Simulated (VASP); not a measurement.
# SnO (Pm) in VASP: single point with PBEsol

Aim: the single point of SnO with PBEsol.

All numbers are computed with VASP 6.6.1; they aren't measurements. Logs are shortened: lines on timing, memory, paths and dates and some standing lists are left out, and cuts for length are marked.

### 1 The cell of the first run

Symmetry: Pm, No. 6, monoclinic system. Conventional cell: a = 4.222 Å, b = 3.355 Å, c = 5.674 Å, α = 90.00°, β = 90.00°, γ = 90.00°. Sn (site symmetry m) has 3 O at 2.15 to 2.16 Å within 2.8 Å. Within 2.8 Å of Sn (site symmetry m) lie 3 O at 2.15 to 2.16 Å. Within 2.8 Å of O (site symmetry m) lie 3 Sn at 2.15 to 2.16 Å. Within 2.8 Å of O (site symmetry m) lie 3 Sn at 2.15 to 2.16 Å.

### 2 Single point, PBEsol

INCAR

```
ALGO = Normal ; EDIFF = 1E-6
ENCUT = 1340 ; GGA = PS
GGA_COMPAT = False ; ISIF = 2
ISMEAR = -1 ; LASPH = True
LCHARG = True ; LELF = True
LREAL = False ; LVHAR = True
LWAVE = False ; NBANDS = 28
NELM = 120 ; PREC = Accurate
SIGMA = 0.02
```

KPOINTS

```
k-points
0
Gamma
  8 5 6
```

POSCAR

```
SnO
1.0
    3.3550050000      0.0000000000      0.0000000000
    0.0000000000      5.6741040000      0.0000000000
    0.0000000000      0.0000000000      4.2219700000
Sn O
2 2
Direct
    0.5000000000      0.7680910000      0.0131440000
    0.0000000000      0.2319090000      0.5155125625
    0.5000000000      0.1087500000      0.2368570000
    0.0000000000      0.8912500000      0.7368570000
```

Potentials or basis: VASP PAW PBE potentials, release 64 (Sn_d, O_h).

Command:

```
$ cat potpaw_PBE.64/Sn_d/POTCAR potpaw_PBE.64/O_h/POTCAR > POTCAR
$ mpirun -np 1 vasp_std > vasp.out
```

OUTCAR:

```text
EDIFF = 1E-6
   ENCUT = 1340
   GGA = PS
   ISIF = 2
   ISMEAR = -1
   LASPH = True
   LREAL = False
   NELM = 120
   PREC = Accurate

 ion  position               nearest neighbor table
   1  0.500  0.768  0.013-   3 2.15   4 2.16   4 2.16
   2  0.000  0.232  0.516-   4 2.15   3 2.16   3 2.16
   3  0.500  0.109  0.237-   1 2.15   2 2.16   2 2.16
   4  0.000  0.891  0.737-   2 2.15   1 2.16   1 2.16

  LATTYP: Found a simple orthorhombic cell.
 ALAT       =     3.3550050000
 B/A-ratio  =     1.2584094510
 C/A-ratio  =     1.6912356315

  Lattice vectors:

 A1 = (  -3.3550050000,   0.0000000000,   0.0000000000)
 A2 = (   0.0000000000,   0.0000000000,   4.2219700000)
 A3 = (   0.0000000000,   5.6741040000,   0.0000000000)

Analysis of symmetry for initial positions (statically):
=====================================================================
 Subroutine PRICEL returns:
 Original cell was already a primitive cell.

 Routine SETGRP: Setting up the symmetry group for a
 simple orthorhombic supercell.

 Subroutine GETGRP returns: Found  2 space group operations
 (whereof  2 operations were pure point group operations)
 out of a pool of  8 trial point group operations.

The static configuration has the point symmetry C_1h.

Analysis of symmetry for dynamics (positions and initial velocities):
=====================================================================
 Subroutine PRICEL returns:
 Original cell was already a primitive cell.

 Routine SETGRP: Setting up the symmetry group for a
 simple orthorhombic supercell.

 Subroutine GETGRP returns: Found  2 space group operations
 (whereof  2 operations were pure point group operations)
 out of a pool of  8 trial point group operations.

The dynamic configuration has the point symmetry C_1h.

 Subroutine INISYM returns: Found  2 space group operations
 (whereof  2 operations are pure point group operations),
 and found     1 'primitive' translations

----------------------------------------------------------------------------------------

                                     Primitive cell

  volume of cell :      80.3722

  direct lattice vectors                    reciprocal lattice vectors
     3.355005000  0.000000000  0.000000000     0.298062149  0.000000000  0.000000000
     0.000000000  5.674104000  0.000000000     0.000000000  0.176239279  0.000000000
     0.000000000  0.000000000  4.221970000     0.000000000  0.000000000  0.236856254

  length of vectors
     3.355005000  5.674104000  4.221970000     0.298062149  0.176239279  0.236856254

  position of ions in fractional coordinates (direct lattice)
     0.500000000  0.768091000  0.013144000
     0.000000000  0.231909000  0.515512562
     0.500000000  0.108750000  0.236857000
     0.000000000  0.891250000  0.736857000

  ion indices of the primitive-cell ions
   primitive index   ion index
                 1           1
                 2           2
                 3           3
                 4           4

----------------------------------------------------------------------------------------

 KPOINTS: k-points

Automatic generation of k-mesh.
 Grid dimensions read from file:
 generate k-points for:    8    5    6

 Generating k-lattice:

  Cartesian coordinates                     Fractional coordinates (reciprocal lattice)
     0.037257769  0.000000000  0.000000000     0.125000000  0.000000000  0.000000000
     0.000000000  0.035247856  0.000000000     0.000000000  0.200000000  0.000000000
     0.000000000  0.000000000  0.039476042     0.000000000  0.000000000  0.166666667

  Length of vectors
     0.037257769  0.035247856  0.039476042

  Shift w.r.t. Gamma in fractional coordinates (k-lattice)
     0.000000000  0.000000000  0.000000000

 Subroutine IBZKPT returns following result:
 ===========================================

 Found     80 irreducible k-points:

 Following reciprocal coordinates:
            Coordinates               Weight
  0.000000  0.000000  0.000000      1.000000
  0.125000  0.000000  0.000000      2.000000
  0.250000  0.000000  0.000000      2.000000
  0.375000  0.000000  0.000000      2.000000
  0.500000  0.000000  0.000000      1.000000
  0.000000  0.200000  0.000000      2.000000
[... 16 lines left out ...]
  0.125000  0.200000  0.166667      4.000000
 -0.125000 -0.200000  0.166667      4.000000
 [... further k-points ...]
   k-points           NKPTS =     80   k-points in BZ     NKDIM =     80   number of bands    NBANDS=     28
   number of dos      NEDOS =    301   number of ions     NIONS =      4
   total plane-waves  NPLWV = 140000
   dimension x,y,z NGX =    40 NGY =   70 NGZ =   50
   dimension x,y,z NGXF=    80 NGYF=  140 NGZF=  100
   ions per type =               2   2
   NGX,Y,Z   is equivalent  to a cutoff of  19.82, 20.51, 19.69 a.u.
   NGXF,Y,Z  is equivalent  to a cutoff of  39.64, 41.02, 39.38 a.u.
 SYSTEM =  unknown system
   PREC   = accura    normal or accurate (medium, high low for compatibility)
   ISTART =      0    job   : 0-new  1-cont  2-samecut
   ICHARG =      2    charge: 1-file 2-atom 10-const
   ISPIN  =      1    spin polarized calculation?
   LNONCOLLINEAR =      F non collinear calculations
   LSORBIT =      F    spin-orbit coupling
   LASPH  =      T    aspherical Exc in radial PAW
   ENCUT  = 1340.0 eV  98.49 Ry    9.92 a.u.  10.01 16.94 12.60*2*pi/ulx,y,z
   NELM   =    120;   NELMIN=  2; NELMDL= -5     # of ELM steps
   EDIFF  = 0.1E-05   stopping-criterion for ELM
   LREAL  =      F    real-space projection
   EDIFFG = 0.1E-04   stopping-criterion for IOM
   NSW    =      0    number of steps for IOM
   IBRION =     -1    ionic relax: 0-MD 1-quasi-New 2-CG
   NFREE  =      0    steps in history (QN), initial steepest desc. (CG)
   ISIF   =      2    stress and relaxation
   ISYM   =      2    0-nonsym 1-usesym 2-fastsym
   POTIM  = 0.5000    time-step for ionic-motion
   TEBEG  =    0.0;   TEEND  =   0.0 temperature during run
   PSTRESS=    0.0 pullay stress
   NELECT =      40.0000    total number of electrons
   NUPDOWN=      -1.0000    fix difference up-down
   EMIN   =  10.00;   EMAX   =-10.00  energy-range for DOS
   EFERMI =   0.00;   METHOD = LEGACY
   ISMEAR =    -1;   SIGMA  =   0.02  broadening in eV -4-tet -1-fermi 0-gaus
   EFERMI_NEDOS =   21; number of points for ismear=-14 and -15
   IALGO  =     38    algorithm
   IMIX   =      4    mixing-type and parameters
     AMIX     =   0.40;   BMIX     =  1.00
     AMIX_MAG =   1.60;   BMIX_MAG =  1.00
  volume/ion in A,a.u.               =      20.09       135.59
  Fermi-wavevector in a.u.,A,eV,Ry     =   1.297357  2.451650 22.900458  1.683136
  Thomas-Fermi vector in A             =   2.428755
   LORBIT       =      0    0 simple, 1 ext, 2 COOP (PROOUT), +10 PAW based schemes
   GGA     = PS    functional components
   LHFCALC =     F    Hartree Fock is set to
   AEXX    =    0.0000 exact exchange contribution
   IVDW    =     0    specifies the selected vdW correction
   LEPSILON=     F    determine dielectric tensor
   LRPA    =     F    only Hartree local field effects (RPA)
 non-spin polarized calculation
  energy-cutoff  :     1340.00
  volume of cell :       80.37
 maximum number of plane-waves:      8996
   NGX = 21   NGY = 33   NGZ = 25

 number of electron      40.0000002 magnetization

 Free energy of the ion-electron system (eV)
  ---------------------------------------------------
  ext. energy  EPLUGINS =         0.00000000
  ---------------------------------------------------
  free energy    TOTEN  =       -23.81141830 eV

  energy without entropy =      -23.81141830  energy(sigma->0) =      -23.81141830

 E-fermi :   5.3419     XC(G=0):  -9.7679

 val. band max:        4.8905530466   @ k =   0.0000   0.0000   0.0000
 cond. band min:       6.3134942866   @ k =   0.3750   0.4000   0.0000
 fundamental gap:      1.4229412400
 Fermi energy:         5.3419434272

 k-point     1 :       0.0000    0.0000    0.0000
  band No.  band energies     occupation
      1     -16.2226      2.00000
      2     -15.8970      2.00000
      3     -15.8154      2.00000
      4     -15.7882      2.00000
      5     -15.7607      2.00000
      6     -15.7301      2.00000
[... 20 lines left out ...]
     27      13.5602      0.00000
     28      14.1336      0.00000

 k-point     2 :       0.1250    0.0000    0.0000
  band No.  band energies     occupation
      1     -16.2156      2.00000
      2     -15.8860      2.00000
      3     -15.8256      2.00000
      4     -15.8056      2.00000
      5     -15.7690      2.00000
      6     -15.7300      2.00000
[... 20 lines left out ...]
     27      13.5898      0.00000
     28      14.2532      0.00000

 k-point     3 :       0.2500    0.0000    0.0000
  band No.  band energies     occupation
      1     -16.2075      2.00000
      2     -15.9790      2.00000
      3     -15.7993      2.00000
      4     -15.7862      2.00000
      5     -15.7733      2.00000
      6     -15.7351      2.00000
[... 20 lines left out ...]
     27      13.1713      0.00000
     28      14.4205      0.00000

 k-point     4 :       0.3750    0.0000    0.0000
  band No.  band energies     occupation
      1     -16.2041      2.00000
      2     -16.0997      2.00000
      3     -15.7818      2.00000
      4     -15.7661      2.00000
      5     -15.7505      2.00000
      6     -15.7375      2.00000
[... 578 lines left out ...]
     27      13.8279      0.00000
     28      14.5813      0.00000

 k-point    23 :       0.1250    0.2000    0.1667
  band No.  band energies     occupation
      1     -16.1994      2.00000
      2     -15.9213      2.00000
      3     -15.8187      2.00000
      4     -15.8004      2.00000
      5     -15.7721      2.00000
      6     -15.7421      2.00000
[... 20 lines left out ...]
     27      14.2094      0.00000
     28      14.8518      0.00000

 k-point    24 :      -0.1250   -0.2000    0.1667
  band No.  band energies     occupation
      1     -16.1994      2.00000
      2     -15.9213      2.00000
      3     -15.8187      2.00000
      4     -15.8004      2.00000
      5     -15.7720      2.00000
      6     -15.7422      2.00000
[... 20 lines left out ...]
     27      14.2179      0.00000
     28      14.8563      0.00000

 [... further k-points ...]

------------------------ aborting loop because EDIFF is reached ----------------------------------------

  FORCE on cell =-STRESS in cart. coord.  units (eV):
  Direction    XX          YY          ZZ          XY          YZ          ZX
  --------------------------------------------------------------------------------------
  -------------------------------------------------------------------------------------
  Total       -1.8499943     -1.3174630     -1.3535747      0.0000000     -0.0916112      0.0000000
  in kB      -36.8786797    -26.2629434    -26.9828120      0.0000000     -1.8262210      0.0000000
  external PRESSURE =     -30.0414784 kB  Pullay stress =       0.0000000 kB

 VOLUME and BASIS-vectors are now :
 -----------------------------------------------------------------------------
  energy-cutoff  :     1340.00
  volume of cell :       80.37
      direct lattice vectors                 reciprocal lattice vectors
     3.355005000  0.000000000  0.000000000     0.298062149  0.000000000  0.000000000
     0.000000000  5.674104000  0.000000000     0.000000000  0.176239279  0.000000000
     0.000000000  0.000000000  4.221970000     0.000000000  0.000000000  0.236856254

 POSITION                                       TOTAL-FORCE (eV/Angst)
 -----------------------------------------------------------------------------------
      1.67750      4.35823      0.05549         0.000000      0.351504     -0.078807
      0.00000      1.31588      2.17648         0.000000     -0.360517     -0.171092
      1.67750      0.61706      1.00000         0.000000     -0.094406      0.141893
      0.00000      5.05705      3.11099         0.000000      0.103419      0.108006
 -----------------------------------------------------------------------------------
    total drift:                               -0.000000     -0.000046     -0.000422

  FREE ENERGIE OF THE ION-ELECTRON SYSTEM (eV)
  ---------------------------------------------------
  free  energy   TOTEN  =       -23.8114183020 eV

  energy  without entropy=      -23.8114183020  energy(sigma->0) =      -23.81141830
```

Wall time 7.7 min (1 thread of Intel Xeon Platinum 8559C (Emerald Rapids), shared host); peak memory 0.79 GiB.

Results:

```
Free energy            : -23.8114 eV
Pressure               : -3.0 GPa
Largest force          : 0.399 eV/Å
Band gap on the k mesh : 1.42 eV (least direct gap 2.00 eV)
```

Forces in eV/Å, atoms in the order of the input:
```
Sn   0.000  0.352 -0.079
Sn   0.000 -0.361 -0.171
O    0.000 -0.094  0.142
O    0.000  0.103  0.108
```

Levels at points of the mesh, in eV from the valence-band top:
| k point | band 18 | band 19 | band 20 | band 21 | band 22 | band 23 |
| --- | --- | --- | --- | --- | --- | --- |
| (0.00, 0.00, 0.00) | -2.62 | -2.04 | 0.00 | 2.62 | 3.12 | 5.83 |
| (0.50, 0.00, 0.00) | -2.56 | -1.25 | -1.25 | 2.51 | 2.54 | 5.49 |
| (0.00, 0.00, 0.50) | -3.15 | -1.66 | -1.66 | 2.61 | 2.63 | 5.16 |
| (0.50, 0.00, 0.50) | -3.14 | -1.08 | -1.06 | 2.05 | 2.08 | 4.54 |

Caveat: the cell stands under tension; the PAW data sets were made with another functional, which shifts forces and pressure a little; spin-orbit coupling is left out, which moves the levels of the heavy elements. A k mesh can miss the band edges.
